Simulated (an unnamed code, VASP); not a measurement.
**Two plane-wave programs on KAs3**

Contents of INCAR:

```
SYSTEM = KAs3
  ALGO = Normal
  EDIFF = 1E-6
  EDIFFG = -0.01
  ENCUT = 600
  GGA = PE
  IBRION = 2
  ISIF = 3
  ISMEAR = 0
  LASPH = .True.
  LCHARG = .False.
  LREAL = .False.
  LWAVE = .False.
  NELM = 100
  NSW = 100
  PREC = Accurate
  SIGMA = 0.1
```

KPOINTS

```
k-points
0
Gamma
  10 10 10
  0 0 0
```

File POSCAR:

```
KAs3
1.0
    4.4596081418      0.0000000000      0.0000000000
    0.0000000000      4.4596081418      0.0000000000
    0.0000000000      0.0000000000      4.4596081418
K As
1 3
Direct
    0.0000000000      0.0000000000      0.0000000000
    0.0000000000      0.5000000000      0.5000000000
    0.5000000000      0.0000000000      0.5000000000
    0.5000000000      0.5000000000      0.0000000000
```

Input for the unnamed code:

```yaml
crystal:
  lattice:
    - [4.4596081418, 0.0, 0.0]
    - [0.0, 4.4596081418, 0.0]
    - [0.0, 0.0, 4.4596081418]
  atoms:
    - { symbol: K, position: [0.0, 0.0, 0.0] }
    - { symbol: As, position: [0.0, 0.5, 0.5] }
    - { symbol: As, position: [0.5, 0.0, 0.5] }
    - { symbol: As, position: [0.5, 0.5, 0.0] }
basis:
  ecutwfc: 420
kpoints:
  mp_grid: { grid: [10, 10, 10] }
hamiltonian:
  xc: pbe
scf:
  occupations: { method: gaussian, width: 0.1 }
output:
  forces: true
  stress: true
  eigenvalues: true
  write_density: true
  write_potential: true
  elf: true
  volumetric_format: npy
relax:
  adjacent_minimum: "off"
  f_tol: 0.01
  max_steps: 80
  cell: { stress_tol: 0.05 }
```

Alike in both runs: task relaxation of cell and atoms; functional PBE; k mesh 10 × 10 × 10; occupations gaussian, width 0.1 eV; no spin polarisation.

```csv
,VASP,unnamed code
version,VASP 6.6.1,unnamed code
potentials or method,"VASP PAW PBE potentials, release 64 (K_sv, As)","scalar-relativistic, plane waves, PAW"
plane-wave cutoff (eV),600,420
valence electrons in the cell,24,54
```

The unnamed code gave:

| Quantity | Value |
| --- | --- |
| gap on the k mesh at the Fermi level, each at its own relaxed structure (eV) | none |
| relaxed volume (Å³/atom) | 22.17 |
| relaxed length of the cell vector where the two differ most in proportion (Å) | 4.460 |

Task: Which values does VASP return?

Result: gap on the k mesh at the Fermi level, each at its own relaxed structure (eV): none; relaxed volume (Å³/atom): 22.23; relaxed length of the cell vector where the two differ most in proportion (Å): 4.464.

A gap of «none» marks a metal or a gap that the smearing closes. VASP's potentials hold 24 valence electrons a cell and the unnamed code's 54, so a difference there can come from the potentials and not from the codes.

Time and hardware:

- unnamed code: 21 s of wall time on 1 thread of an Arm Neoverse V1, started by `dft run input.yaml --threads 1 --pin off --max-ram 2560MiB --backend cpu --events-out ev --progress --plain --runs-dir out`.

Each time is that of a single run on a host shared with other jobs, which can slow it. The unnamed code's time covers its whole relaxation, of 2 steps. The unnamed code was a development build. These times show the scale of the cost.
